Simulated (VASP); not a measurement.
Here is a VASP 6.6.1 calculation.

Contents of INCAR:

```
PREC = Accurate
ENCUT = 500
EDIFF = 1E-6
ISMEAR = 0
SIGMA = 0.02
LREAL = F
LASPH = T
NELM = 120
ALGO = Normal
ISIF = 2
LWAVE = F
LCHARG = F
NBANDS = 26
GGA_COMPAT = F
```

Contents of KPOINTS:

```
regular mesh
0
Gamma
  9 9 4
```

File POSCAR:

```
ZnS
1.0
    3.7756037877      0.0000000000      0.0000000000
   -1.8878018938      3.2697687948      0.0000000000
    0.0000000000      0.0000000000      6.1047453097
Zn S
2 2
Direct
    0.3333333333      0.6666666667     -0.0009505102
    0.6666666667      0.3333333333      0.4990494898
    0.3333333333      0.6666666667      0.3759505102
    0.6666666667      0.3333333333      0.8759505102
```

Potentials or basis: VASP PAW LDA potentials, release 64 (Zn, S).

Launch:

```sh
$ cat potpaw_LDA.64/Zn/POTCAR potpaw_LDA.64/S/POTCAR > POTCAR
$ mpirun -np 1 vasp_std > vasp.out
```

Estimate the band gap on the k mesh.

2.21 eV.

Predict the pressure.

-0.9 GPa.

Stress tensor (GPa, compression positive):
```
-1.45  0.00  0.00
 0.00 -1.45  0.00
 0.00  0.00  0.23
```

Caveat: the cell differs from its parent crystal (strained cell).

The LDA single point behind this (4 atoms in its input) took 46 s on one MPI rank of Intel Xeon 8481C. The host was shared with other jobs, which can slow a run.
